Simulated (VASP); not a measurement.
Set up this calculation in VASP 6.6.1, as the native input.

- Task: single point
- Functional: PBE
- Potentials or basis: VASP PAW PBE potentials, release 64 (Ti_sv, Te)
- Cutoff: 500 eV
- k mesh: 7 × 7 × 7
- Occupations: fermi-dirac, width 0.05 eV
- Spin: no spin polarisation
- Dipole correction: no
- Further INCAR settings: ALGO = Normal; EDIFF = 1e-06; NBANDS = 16

The structure of TiTe lies in POSCAR:

```
TiTe
1.0
    3.5569683798      0.0000000000      0.0000000000
    0.0000000000      3.5569683798      0.0000000000
    0.0000000000      0.0000000000      3.5569683798
Ti Te
1 1
Direct
    0.0000000000      0.0000000000      0.0000000000
    0.5000000000      0.5000000000      0.5000000000
```

One way to write it, as run:

INCAR

```
  ALGO = Normal
  EDIFF = 1E-6
  ENCUT = 500
  GGA = PE
  GGA_COMPAT = False
  ISIF = 2
  ISMEAR = -1
  LASPH = True
  LCHARG = True
  LELF = True
  LREAL = False
  LVHAR = True
  LWAVE = False
  NBANDS = 16
  NELM = 120
  PREC = Accurate
  SIGMA = 0.05
```

KPOINTS

```
k-points
0
Gamma
  7 7 7
```

Potentials or basis: VASP PAW PBE potentials, release 64 (Ti_sv, Te).

Command:

```sh
$ cat potpaw_PBE.64/Ti_sv/POTCAR potpaw_PBE.64/Te/POTCAR > POTCAR
$ mpirun -np 1 vasp_std > vasp.out
```

It gave:

- Pressure: -8.2 GPa
- Band gap on the k mesh: zero (bands 9 and 10 overlap by 1.76 eV)

Caveat: the cell stands under tension; spin-orbit coupling is left out, which moves the levels of the heavy elements.

Run time: 20 s on 1 thread of Intel Xeon 8259CL, on a shared host, peak memory 0.16 GiB.
